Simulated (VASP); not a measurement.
## Gd: electric field gradients with PBE

The system is Gd.

```
Gd
1.0
     0.00000    3.56339    3.56339
     3.56339    0.00000    3.56339
     3.56339    3.56339    0.00000
Gd
2
Cartesian
  0.0000 0.0000 0.0000
  1.7817 1.7817 1.7817
```

This cell differs from its parent crystal: volume scaled by 1.06.

| Quantity | Value |
| --- | --- |
| Program | VASP 6.6.1 |
| Task | electric field gradients |
| Functional | PBE |
| Potentials or basis | VASP PAW PBE potentials, release 64 (Gd) |
| Cutoff | 520 eV |
| k mesh | 9 × 9 × 9 |
| Occupations | fermi-dirac, width 0.03 eV |
| Spin | collinear spin, ferromagnetic start |
| Starting moments | [7.0, 7.0] μB |
| Dipole correction | no |
| Further INCAR settings | ALGO = Normal; EDIFF = 1e-08; NBANDS = 29 |

```yaml
Pressure: -0.2 GPa
Net_moment: 15.60 μB per cell
Site_moments: Gd +7.04 μB
Valence_electrons_inside_the_program's_atomic_spheres: Gd 15.32
```

Levels at points of the mesh, in eV from the Fermi level:
Spin up:
```
           k point  band 24  band 25  band 26  band 27  band 28  band 29
(0.00, 0.00, 0.00)    -0.55    -0.55     0.14     0.14     0.14     1.81
```
Spin down:
| k point | band 6 | band 7 | band 8 | band 9 | band 10 | band 11 | band 12 | band 13 | band 14 | band 15 |
| --- | --- | --- | --- | --- | --- | --- | --- | --- | --- | --- |
| (0.00, 0.00, 0.00) | -20.17 | -20.17 | -20.17 | -3.07 | 0.15 | 0.36 | 0.36 | 0.36 | 0.37 | 0.37 |

Run time: 13 min on 1 thread of Intel(R) Xeon(R) Platinum 8259CL CPU @ 2.50GHz (Skylake/Cascade Lake) (shared host), peak memory 0.38 GiB.

Caveat: without QUAD_EFG the Cq values of the log hold for a quadrupole moment of 1 mb, not for the nuclei; spin-orbit coupling is left out, which moves the levels of the heavy elements. The state reached can hang on the start; a lower one may exist.
